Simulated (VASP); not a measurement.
## PbS: single point with PBE

The system is PbS.

```xyz
2
Lattice="-0.0260 3.0085 3.0345 3.0085 -0.0260 3.0345 2.9824 2.9824 0.0000" Properties=species:S:1:pos:R:3 pbc="T T T"
Pb    0.0000    0.0000    0.0000
S     2.9824    2.9824    3.0345
```

| Item | Value |
| --- | --- |
| Program | VASP 6.6.1 |
| Task | single point |
| Functional | PBE |
| Potentials or basis | VASP PAW PBE potentials, release 64 (Pb_d, S) |
| Cutoff | 500 eV |
| k mesh | 8 × 8 × 8 |
| Occupations | gaussian, width 0.01 eV |
| Spin | no spin polarisation |
| Dipole correction | no |
| Further INCAR settings | ALGO = Normal; EDIFF = 1e-06; NBANDS = 17 |

```json
{
 "Pressure": "-0.7 GPa",
 "Band gap on the k mesh": "0.46 eV (least direct gap 0.53 eV)"
}
```

Stress tensor (GPa, compression positive):
```
-0.42  0.35  0.00
 0.35 -0.42  0.00
 0.00  0.00 -1.29
```

Levels at points of the mesh, in eV from the valence-band top:
```
           k point  band 6  band 7  band 8  band 9  band 10  band 11  band 12  band 13  band 14  band 15
(0.00, 0.00, 0.00)  -13.13   -6.11   -1.99   -1.87    -1.86     4.95     5.13     5.15     6.78     6.84
(0.50, 0.00, 0.00)  -12.02   -8.58   -1.56   -1.51     0.00     0.54     2.09     2.18     8.61    10.08
(0.50, 0.50, 0.00)  -11.69   -7.09   -4.74   -3.16    -3.01     4.13     5.35     5.53     5.55    11.16
(0.00, 0.00, 0.50)  -12.00   -8.52   -1.58   -1.56    -0.07     0.46     2.04     2.04     8.62    10.13
(0.50, 0.00, 0.50)  -11.65   -7.13   -4.75   -3.14    -3.06     4.09     5.39     5.40     5.63    11.12
```

Run time: 45 s on 1 thread of Intel Xeon 8481C, on a shared host, peak memory 0.23 GiB.

Caveat: spin-orbit coupling is left out, which moves the levels of the heavy elements. A k mesh can miss the band edges.
